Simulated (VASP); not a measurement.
**BaTiO3: single point with PBE**

The system is BaTiO3.

```
Ba Ti O
1.0
     2.84000    1.63967    2.33135
    -2.84000    1.63967    2.33135
     0.00000   -3.27935    2.33135
Ba Ti O
1 1 3
Direct
  0.99679 0.99679 0.99679
  0.48333 0.48333 0.48333
  0.50983 0.50983 0.01942
  0.01942 0.50983 0.50983
  0.50983 0.01942 0.50983
```

| Quantity | Value |
| --- | --- |
| Program | VASP 6.6.1 |
| Task | single point |
| Functional | PBE |
| Potentials or basis | VASP PAW PBE potentials, release 64 (Ba_sv, Ti_sv, O_h) |
| Cutoff | 1340 eV |
| k mesh | 6 × 6 × 6 |
| Occupations | fermi-dirac, width 0.02 eV |
| Spin | no spin polarisation |

```
Pressure               : 4.7 GPa
Largest force          : 0.110 eV/Å
Band gap on the k mesh : 2.46 eV (least direct gap 2.91 eV)
```

Forces on the atoms (eV/Å):
```
Ba   0.000  0.000  0.023
Ti   0.000  0.000  0.093
O    0.000  0.103 -0.039
O   -0.089 -0.052 -0.039
O    0.089 -0.052 -0.039
```

Stress tensor (GPa, compression positive):
```
4.72 0.00 0.00
0.00 4.72 0.00
0.00 0.00 4.56
```

Levels at points of the mesh, in eV from the valence-band top:
| k point | band 17 | band 18 | band 19 | band 20 | band 21 | band 22 | band 23 | band 24 |
| --- | --- | --- | --- | --- | --- | --- | --- | --- |
| (0.00, 0.00, 0.00) | -1.04 | -0.59 | -0.45 | -0.45 | 2.46 | 2.46 | 2.61 | 4.49 |
| (0.50, 0.00, 0.00) | -1.68 | -1.58 | -0.99 | -0.85 | 2.62 | 3.76 | 3.88 | 4.45 |
| (0.50, 0.50, 0.00) | -1.60 | -0.90 | -0.84 | -0.09 | 3.85 | 3.85 | 4.17 | 5.00 |
| (0.50, 0.50, 0.50) | -2.34 | -0.02 | -0.02 | 0.00 | 4.27 | 4.45 | 4.45 | 6.54 |

It took 3.3 min on 1 thread of AMD EPYC 7R13 Processor (Zen 3), with other jobs on the host, peak memory 0.46 GiB.

Caveat: the cell stands under pressure; spin-orbit coupling is left out, which moves the levels of the heavy elements. A k mesh can miss the band edges.
